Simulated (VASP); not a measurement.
The system is InGaO.

```
In Ga O
1.0
     4.08492    0.00000    0.00000
    -2.04246    3.53765    0.00000
     0.00000    0.00000    4.50323
In Ga O
1 1 1
Direct
  0.33333 0.66667 0.50000
  0.00000 0.00000 0.50000
  0.66667 0.33333 0.00000
```

The cell was generated, and may not be a known phase.

```yaml
Program: VASP 6.6.1
Task: relaxation of cell and atoms
Functional: PBE
Potentials_or_basis: VASP PAW PBE potentials, release 64 (In_d, Ga_d, O)
Cutoff: 600 eV
k_mesh: 4 × 4 × 3
Occupations: gaussian, width 0.15 eV
Spin: no spin polarisation
```

At the start: pressure 7.5 GPa; volume 21.69 Å³/atom.

Where does the relaxation end?

Over 9 steps the energy falls by 574.4 meV/atom and the volume is 18.83 Å³/atom (-13.2 %); space group P-6m2 (No. 187, to 0.1 Å) before and after.

The path:
| step | energy change (eV) | largest force (eV/Å) | pressure (GPa) | volume (Å³) |
| --- | --- | --- | --- | --- |
| 1 | 0.0000 | 0.0000 | 7.50 | 65.08 |
| 2 | -1.1812 | 0.0000 | -5.87 | 73.80 |
| 3 | -1.1789 | 0.0000 | -5.67 | 73.58 |
| 4 | -1.5223 | 0.0000 | -4.53 | 66.06 |
| 5 | -1.6964 | 0.0000 | -2.45 | 60.01 |
| 6 | -1.4812 | 0.0000 | 8.57 | 48.47 |
| 7 | -1.7226 | 0.0000 | -0.89 | 57.38 |
| 8 | -1.7235 | 0.0000 | -0.47 | 56.80 |
| 9 | -1.7233 | 0.0000 | -0.22 | 56.48 |

Final structure:
```
CELL_PARAMETERS angstrom
4.47780 0.00000 0.00000
-2.23890 3.87789 0.00000
0.00000 0.00000 3.25273
ATOMIC_POSITIONS crystal
In 0.33333 0.66667 0.50000
Ga 0.00000 0.00000 0.50000
O 0.66667 0.33333 0.00000
```

Caveat: the k points lie up to 0.64 Å⁻¹ apart in the final cell; a cell axis changed by over 15 % at a fixed basis, so the end point is rough.

Timing: the PBE cell relaxation behind this (3 atoms in its input) took 3.2 min on one MPI rank of Intel Xeon 8481C. The command was `mpirun -np 1 vasp_std > vasp.out`. The host was shared with other jobs.
